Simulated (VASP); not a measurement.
# Be3Te2S (P3m1) in VASP: a series of runs

The runs below take Be3Te2S through single point, relaxation of cell and atoms, with PBE.

Everything below comes from runs of VASP 6.6.1. Logs are shortened: lines on timing, memory, paths and dates and some standing lists are left out, and cuts for length are marked.

### Step 1. The cell of the first run

It takes space group P3m1 (No. 156, trigonal). The conventional cell has a = 3.849 Å, b = 3.849 Å, c = 9.336 Å, α = 90.00°, β = 90.00°, γ = 120.00°. Be (site symmetry 3m) has 4 Te at 2.39 to 2.43 Å within 3.2 Å. Be (site symmetry 3m) has 3 S at 2.30 Å and 1 Te at 2.45 Å within 3.0 Å. Within 2.8 Å of Be (site symmetry 3m) lie 1 S at 2.10 Å and 3 Te at 2.40 Å. Te (site symmetry 3m) has 4 Be at 2.40 to 2.43 Å within 3.2 Å. Within 3.2 Å of Te (site symmetry 3m) lie 4 Be at 2.39 to 2.45 Å. S (site symmetry 3m) has 4 Be at 2.10 to 2.30 Å within 2.8 Å.

The cell was generated, and may not be a known phase.

### Step 2. Single point, PBE

File INCAR:

```
PREC = Accurate
ENCUT = 600
EDIFF = 1E-6
ISMEAR = 0
SIGMA = 0.15
LREAL = F
LASPH = T
NELM = 120
ALGO = Normal
ISIF = 2
LWAVE = F
LCHARG = T
GGA = PE
LELF = T
LVHAR = T
NBANDS = 21
GGA_COMPAT = F
```

File KPOINTS:

```
Automatic mesh
0
Gamma
  4 4 2
```

File POSCAR:

```
Be3Te2S
1.0
    3.8487519101      0.0000000000      0.0000000000
   -1.9243759550      3.3331169270      0.0000000000
    0.0000000000      0.0000000000      9.3362860011
Be Te S
3 2 1
Direct
    0.0000000000      0.0000000000      0.2501809752
    0.6666666667      0.3333333333      0.6057088084
    0.3333333333      0.6666666667      0.8929552588
    0.0000000000      0.0000000000      0.9896303529
    0.6666666667      0.3333333333      0.3432170440
    0.3333333333      0.6666666667      0.6683085908
```

Potentials or basis: VASP PAW PBE potentials, release 64 (Be, Te, S).

The run is started by

```sh
> cat potpaw_PBE.64/Be/POTCAR potpaw_PBE.64/Te/POTCAR potpaw_PBE.64/S/POTCAR > POTCAR
> mpirun -np 1 vasp_std > vasp.out
```

OUTCAR:

```text
PREC = Accurate
   ENCUT = 600
   EDIFF = 1E-6
   ISMEAR = 0
   LREAL = F
   LASPH = T
   NELM = 120
   ISIF = 2
   GGA = PE

 ion  position               nearest neighbor table
   1  0.000  0.000  0.250-   5 2.39   5 2.39   5 2.39   4 2.43
   2  0.667  0.333  0.606-   6 2.30   6 2.30   6 2.30   5 2.45
   3  0.333  0.667  0.893-   6 2.10   4 2.40   4 2.40   4 2.40
   4  0.000  0.000  0.990-   3 2.40   3 2.40   3 2.40   1 2.43
   5  0.667  0.333  0.343-   1 2.39   1 2.39   1 2.39   2 2.45
   6  0.333  0.667  0.668-   3 2.10   2 2.30   2 2.30   2 2.30

  LATTYP: Found a hexagonal cell.
 ALAT       =     3.8487519101
 C/A-ratio  =     2.4257957434

  Lattice vectors:

 A1 = (   3.8487519101,   0.0000000000,   0.0000000000)
 A2 = (  -1.9243759550,   3.3331169270,   0.0000000000)
 A3 = (   0.0000000000,   0.0000000000,   9.3362860011)

Analysis of symmetry for initial positions (statically):
=====================================================================
 Subroutine PRICEL returns:
 Original cell was already a primitive cell.

 Routine SETGRP: Setting up the symmetry group for a
 hexagonal supercell.

 Subroutine GETGRP returns: Found  6 space group operations
 (whereof  6 operations were pure point group operations)
 out of a pool of 24 trial point group operations.

The static configuration has the point symmetry C_3v.

Analysis of symmetry for dynamics (positions and initial velocities):
=====================================================================
 Subroutine PRICEL returns:
 Original cell was already a primitive cell.

 Routine SETGRP: Setting up the symmetry group for a
 hexagonal supercell.

 Subroutine GETGRP returns: Found  6 space group operations
 (whereof  6 operations were pure point group operations)
 out of a pool of 24 trial point group operations.

The dynamic configuration has the point symmetry C_3v.

 Subroutine INISYM returns: Found  6 space group operations
 (whereof  6 operations are pure point group operations),
 and found     1 'primitive' translations

----------------------------------------------------------------------------------------

                                     Primitive cell

  volume of cell :     119.7691

  direct lattice vectors                    reciprocal lattice vectors
     3.848751910  0.000000000  0.000000000     0.259824489  0.150009739  0.000000000
    -1.924375955  3.333116927  0.000000000     0.000000000  0.300019478  0.000000000
     0.000000000  0.000000000  9.336286001     0.000000000  0.000000000  0.107108972

  length of vectors
     3.848751910  3.848751910  9.336286001     0.300019478  0.300019478  0.107108972

  position of ions in fractional coordinates (direct lattice)
     0.000000000  0.000000000  0.250180975
     0.666666667  0.333333333  0.605708808
     0.333333333  0.666666667  0.892955259
     0.000000000  0.000000000  0.989630353
     0.666666667  0.333333333  0.343217044
     0.333333333  0.666666667  0.668308591

  ion indices of the primitive-cell ions
   primitive index   ion index
                 1           1
                 2           2
                 3           3
                 4           4
                 5           5
                 6           6

----------------------------------------------------------------------------------------

 KPOINTS: Automatic mesh

Automatic generation of k-mesh.
 Grid dimensions read from file:
 generate k-points for:    4    4    2

 Generating k-lattice:

  Cartesian coordinates                     Fractional coordinates (reciprocal lattice)
     0.064956122  0.037502435  0.000000000     0.250000000  0.000000000  0.000000000
     0.000000000  0.075004869  0.000000000     0.000000000  0.250000000  0.000000000
     0.000000000  0.000000000  0.053554486     0.000000000  0.000000000  0.500000000

  Length of vectors
     0.075004869  0.075004869  0.053554486

  Shift w.r.t. Gamma in fractional coordinates (k-lattice)
     0.000000000  0.000000000  0.000000000

 Subroutine IBZKPT returns following result:
 ===========================================

 Found      8 irreducible k-points:

 Following reciprocal coordinates:
            Coordinates               Weight
  0.000000  0.000000  0.000000      1.000000
  0.250000  0.000000  0.000000      6.000000
  0.500000  0.000000  0.000000      3.000000
  0.250000  0.250000  0.000000      6.000000
  0.000000  0.000000  0.500000      1.000000
  0.250000  0.000000  0.500000      6.000000
  0.500000  0.000000  0.500000      3.000000
  0.250000  0.250000  0.500000      6.000000
   k-points           NKPTS =      8   k-points in BZ     NKDIM =      8   number of bands    NBANDS=     21
   number of dos      NEDOS =    301   number of ions     NIONS =      6
   total plane-waves  NPLWV =  81920
   dimension x,y,z NGX =    32 NGY =   32 NGZ =   80
   dimension x,y,z NGXF=    64 NGYF=   64 NGZF=  160
   ions per type =               3   2   1
   NGX,Y,Z   is equivalent  to a cutoff of  13.82, 13.82, 14.25 a.u.
   NGXF,Y,Z  is equivalent  to a cutoff of  27.64, 27.64, 28.49 a.u.
 SYSTEM =  unknown system
   PREC   = accura    normal or accurate (medium, high low for compatibility)
   ISTART =      0    job   : 0-new  1-cont  2-samecut
   ICHARG =      2    charge: 1-file 2-atom 10-const
   ISPIN  =      1    spin polarized calculation?
   LNONCOLLINEAR =      F non collinear calculations
   LSORBIT =      F    spin-orbit coupling
   LASPH  =      T    aspherical Exc in radial PAW
   ENCUT  =  600.0 eV  44.10 Ry    6.64 a.u.   7.69  7.69 18.65*2*pi/ulx,y,z
   NELM   =    120;   NELMIN=  2; NELMDL= -5     # of ELM steps
   EDIFF  = 0.1E-05   stopping-criterion for ELM
   LREAL  =      F    real-space projection
   EDIFFG = 0.1E-04   stopping-criterion for IOM
   NSW    =      0    number of steps for IOM
   IBRION =     -1    ionic relax: 0-MD 1-quasi-New 2-CG
   NFREE  =      0    steps in history (QN), initial steepest desc. (CG)
   ISIF   =      2    stress and relaxation
   ISYM   =      2    0-nonsym 1-usesym 2-fastsym
   POTIM  = 0.5000    time-step for ionic-motion
   TEBEG  =    0.0;   TEEND  =   0.0 temperature during run
   PSTRESS=    0.0 pullay stress
   NELECT =      24.0000    total number of electrons
   NUPDOWN=      -1.0000    fix difference up-down
   EMIN   =  10.00;   EMAX   =-10.00  energy-range for DOS
   EFERMI =   0.00;   METHOD = LEGACY
   ISMEAR =     0;   SIGMA  =   0.15  broadening in eV -4-tet -1-fermi 0-gaus
   EFERMI_NEDOS =   21; number of points for ismear=-14 and -15
   IALGO  =     38    algorithm
   IMIX   =      4    mixing-type and parameters
     AMIX     =   0.40;   BMIX     =  1.00
     AMIX_MAG =   1.60;   BMIX_MAG =  1.00
  volume/ion in A,a.u.               =      19.96       134.71
  Fermi-wavevector in a.u.,A,eV,Ry     =   0.957996  1.810350 12.486834  0.917756
  Thomas-Fermi vector in A             =   2.087064
   LORBIT       =      0    0 simple, 1 ext, 2 COOP (PROOUT), +10 PAW based schemes
   GGA     = PE    functional components
   LHFCALC =     F    Hartree Fock is set to
   AEXX    =    0.0000 exact exchange contribution
   IVDW    =     0    specifies the selected vdW correction
   LEPSILON=     F    determine dielectric tensor
   LRPA    =     F    only Hartree local field effects (RPA)
 non-spin polarized calculation
 Gauss-broadening in eV      SIGMA  =   0.15
  energy-cutoff  :      600.00
  volume of cell :      119.77
 maximum number of plane-waves:      4051
 NGX is ok and might be reduce to    32
   NGX = 15   NGY = 15   NGZ = 37

 number of electron      24.0000000 magnetization

 Free energy of the ion-electron system (eV)
  ---------------------------------------------------
  ext. energy  EPLUGINS =         0.00000000
  ---------------------------------------------------
  free energy    TOTEN  =       -24.54613205 eV

  energy without entropy =      -24.54613205  energy(sigma->0) =      -24.54613205

 E-fermi :   5.9583     XC(G=0):  -9.1598

 val. band max:        5.2456029753   @ k =   0.0000   0.0000   0.0000
 cond. band min:       6.9084440596   @ k =   0.5000   0.0000   0.0000
 fundamental gap:      1.6628410843
 Fermi energy:         5.9583470338

 k-point     1 :       0.0000    0.0000    0.0000
  band No.  band energies     occupation
      1      -8.5462      2.00000
      2      -6.9649      2.00000
      3      -6.5095      2.00000
      4       0.0766      2.00000
      5       0.4222      2.00000
      6       2.5526      2.00000
[... 13 lines left out ...]
     20       9.6987      0.00000
     21      10.0609      0.00000

 k-point     2 :       0.2500    0.0000    0.0000
  band No.  band energies     occupation
      1      -8.2295      2.00000
      2      -6.4822      2.00000
      3      -6.0344      2.00000
      4       0.1665      2.00000
      5       0.3692      2.00000
      6       1.4705      2.00000
[... 13 lines left out ...]
     20      10.8197      0.00000
     21      11.6949      0.00000

 k-point     3 :       0.5000    0.0000    0.0000
  band No.  band energies     occupation
      1      -7.8570      2.00000
      2      -5.7627      2.00000
      3      -5.4525      2.00000
      4      -0.6277      2.00000
      5      -0.3326      2.00000
      6      -0.2380      2.00000
[... 13 lines left out ...]
     20      11.0273      0.00000
     21      12.1042      0.00000

 k-point     4 :       0.2500    0.2500    0.0000
  band No.  band energies     occupation
      1      -7.8643      2.00000
      2      -5.7786      2.00000
      3      -5.4681      2.00000
      4      -0.2742      2.00000
      5       0.0322      2.00000
      6       0.5250      2.00000
[... 13 lines left out ...]
     20      11.5994      0.00000
     21      11.9860      0.00000

 k-point     5 :       0.0000    0.0000    0.5000
  band No.  band energies     occupation
      1      -8.5266      2.00000
      2      -7.1515      2.00000
      3      -6.2940      2.00000
      4      -0.8367      2.00000
      5       2.4384      2.00000
      6       2.5489      2.00000
[... 13 lines left out ...]
     20       9.8720      0.00000
     21       9.8720      0.00000

 k-point     6 :       0.2500    0.0000    0.5000
  band No.  band energies     occupation
      1      -8.2200      2.00000
      2      -6.6018      2.00000
      3      -5.8969      2.00000
      4      -0.2833      2.00000
      5       0.6362      2.00000
      6       1.5762      2.00000
[... 13 lines left out ...]
     20      11.4031      0.00000
     21      11.9636      0.00000

 k-point     7 :       0.5000    0.0000    0.5000
  band No.  band energies     occupation
      1      -7.8569      2.00000
      2      -5.7313      2.00000
      3      -5.4924      2.00000
      4      -0.8590      2.00000
      5      -0.0535      2.00000
      6       0.1365      2.00000
[... 13 lines left out ...]
     20      12.6991      0.00000
     21      13.2026      0.00000

 k-point     8 :       0.2500    0.2500    0.5000
  band No.  band energies     occupation
      1      -7.8631      2.00000
      2      -5.8009      2.00000
      3      -5.4461      2.00000
      4      -0.2339      2.00000
      5       0.0963      2.00000
      6       0.2882      2.00000
[... 13 lines left out ...]
     20      11.1638      0.00000
     21      11.4263      0.00000

------------------------ aborting loop because EDIFF is reached ----------------------------------------

  FORCE on cell =-STRESS in cart. coord.  units (eV):
  Direction    XX          YY          ZZ          XY          YZ          ZX
  --------------------------------------------------------------------------------------
  -------------------------------------------------------------------------------------
  Total        0.2756960      0.2756960      0.0949181      0.0000000     -0.0000000      0.0000000
  in kB        3.6880465      3.6880465      1.2697411      0.0000000     -0.0000000      0.0000000
  external PRESSURE =       2.8819447 kB  Pullay stress =       0.0000000 kB

 VOLUME and BASIS-vectors are now :
 -----------------------------------------------------------------------------
  energy-cutoff  :      600.00
  volume of cell :      119.77
      direct lattice vectors                 reciprocal lattice vectors
     3.848751910  0.000000000  0.000000000     0.259824489  0.150009739  0.000000000
    -1.924375955  3.333116927  0.000000000     0.000000000  0.300019478  0.000000000
     0.000000000  0.000000000  9.336286001     0.000000000  0.000000000  0.107108972

 POSITION                                       TOTAL-FORCE (eV/Angst)
 -----------------------------------------------------------------------------------
      0.00000      0.00000      2.33576        -0.000000      0.000000     -0.017506
      1.92438      1.11104      5.65507        -0.000000      0.000000      0.015661
     -0.00000      2.22208      8.33689        -0.000000      0.000000     -0.019918
      0.00000      0.00000      9.23947         0.000000     -0.000000     -0.004169
      1.92438      1.11104      3.20437        -0.000000     -0.000000      0.028416
     -0.00000      2.22208      6.23952         0.000000      0.000000     -0.002484
 -----------------------------------------------------------------------------------
    total drift:                               -0.000000      0.000000     -0.000007

  FREE ENERGIE OF THE ION-ELECTRON SYSTEM (eV)
  ---------------------------------------------------
  free  energy   TOTEN  =       -24.5461320477 eV

  energy  without entropy=      -24.5461320477  energy(sigma->0) =      -24.54613205
```

Run time: 31 s. Hardware: 1 thread of Intel Xeon (Emerald Rapids), shared host; peak memory 0.27 GiB.

Results:

```yaml
Free_energy: -24.5461 eV
Pressure: 0.3 GPa
Largest_force: 0.028 eV/Å
Band_gap_on_the_k_mesh: 1.66 eV (least direct gap 1.90 eV)
```

Forces in eV/Å, atoms in the order of the input:
```
Be   0.000  0.000 -0.018
Be   0.000  0.000  0.016
Be   0.000  0.000 -0.020
Te   0.000  0.000 -0.004
Te   0.000  0.000  0.028
S    0.000  0.000 -0.002
```

Caveat: the k points lie up to 0.47 Å⁻¹ apart; spin-orbit coupling is left out, which moves the levels of the heavy elements.

### Step 3. Relaxation of cell and atoms, PBE

This run uses another cell than the first one, of 21.06 Å³/atom.

File INCAR:

```
SYSTEM = Be3Te2S
PREC     = Accurate       ! precision mode
ENCUT    = 600            ! plane-wave cutoff, eV
EDIFF    = 1E-7           ! SCF threshold, eV
ISMEAR   = 0              ! smearing method
SIGMA    = 0.15           ! smearing width, eV
LREAL    = .False.        ! projectors in reciprocal space
LASPH    = .True.         ! aspherical terms in the spheres
NELM     = 120            ! most SCF steps
ALGO     = Normal         ! electronic algorithm
ISIF     = 3              ! what is computed and relaxed
LWAVE    = .False.        ! write WAVECAR
LCHARG   = .False.        ! write CHGCAR
GGA      = PE             ! functional
IBRION   = 2              ! ionic algorithm
NSW      = 36             ! ionic steps
EDIFFG   = -0.08          ! ionic threshold
GGA_COMPAT= .False.      
NELMIN   = 4
```

File KPOINTS:

```
Automatic mesh
0
Gamma
  4 4 2
  0 0 0
```

File POSCAR:

```
Be3Te2S
1.0
    3.9147432800      0.0000000000      0.0000000000
   -1.9573716400      3.3902671300      0.0000000000
    0.0000000000      0.0000000000      9.5194314000
Be Te S
3 2 1
Direct
    0.0000000000      0.0000000000      0.2491550000
    0.6666666700      0.3333333300      0.5995470300
    0.3333333300      0.6666666700      0.9000859900
    0.0000000000      0.0000000000      0.9951270200
    0.6666666700      0.3333333300      0.3427090000
    0.3333333300      0.6666666700      0.6633769900
```

Potentials or basis: VASP PAW PBE potentials, release 64 (Be, Te, S).

The run is started by

```sh
> cat potpaw_PBE.64/Be/POTCAR potpaw_PBE.64/Te/POTCAR potpaw_PBE.64/S/POTCAR > POTCAR
> mpirun -np 1 vasp_std > vasp.out
```

Wall time 2.1 min (1 thread of Intel Xeon (Emerald Rapids), shared host); peak memory 0.29 GiB.

The run converged. Its results:

```
Free energy                           : -24.5460 eV
Relaxed volume                        : 20.11 Å³/atom
Relaxed cell                          : a = 3.861 Å, b = 3.861 Å, c = 9.345 Å, α = 90.00°, β = 90.00°, γ = 120.00°
Space group after relaxing (to 0.1 Å) : P3m1 (No. 156)
Energy gained by relaxing             : 19.0 meV/atom
Ionic steps                           : 6
Pressure after relaxing               : -0.1 GPa
Largest force after relaxing          : 0.074 eV/Å
Band gap on the k mesh                : 1.70 eV (least direct gap 1.90 eV)
```

Forces on the atoms (eV/Å):
```
Be   0.000  0.000 -0.049
Be   0.000  0.000  0.050
Be   0.000  0.000 -0.005
Te   0.000  0.000 -0.028
Te   0.000  0.000  0.074
S    0.000  0.000 -0.043
```

The path:
```
step  energy change (eV)  largest force (eV/Å)  pressure (GPa)  volume (Å³)
   1              0.0000                0.6206           -2.84       126.34
   2             -0.0922                0.3740            0.42       119.64
   3             -0.0923                0.3619            0.59       119.33
   4             -0.1072                0.2072            0.31       119.84
   5             -0.1106                0.1544            0.13       120.22
   6             -0.1138                0.0744           -0.15       120.63
```

Final structure:
```cif
data_structure
_symmetry_space_group_name_H-M 'P 1'
_symmetry_Int_Tables_number 1
_cell_length_a 3.8608
_cell_length_b 3.8608
_cell_length_c 9.3449
_cell_angle_alpha 90.000
_cell_angle_beta 90.000
_cell_angle_gamma 120.000
_cell_volume 120.63
loop_
_atom_site_label
_atom_site_type_symbol
_atom_site_fract_x
_atom_site_fract_y
_atom_site_fract_z
_atom_site_occupancy
Be1 Be 0.00000 0.00000 0.25062 1
Be2 Be 0.66667 0.33333 0.60503 1
Be3 Be 0.33333 0.66667 0.89320 1
Te1 Te 0.00000 0.00000 0.98994 1
Te2 Te 0.66667 0.33333 0.34256 1
S1 S 0.33333 0.66667 0.66866 1
```

Levels at points of the mesh, in eV from the valence-band top:
```
           k point  band 10  band 11  band 12  band 13  band 14  band 15
(0.00, 0.00, 0.00)    -0.70     0.00     0.00     1.90     3.59     3.59
(0.50, 0.00, 0.00)    -2.51    -2.09    -1.57     1.70     2.73     3.21
(0.00, 0.00, 0.50)    -0.62    -0.16    -0.16     2.19     3.61     3.88
(0.50, 0.00, 0.50)    -2.33    -1.58    -1.31     2.10     2.68     3.18
```

Caveat: the k points lie up to 0.47 Å⁻¹ apart in the final cell; spin-orbit coupling is left out, which moves the levels of the heavy elements; the relaxation stopped at a loose force limit of 0.08 eV/Å, so its end isn't a converged minimum. A k mesh can miss the band edges.
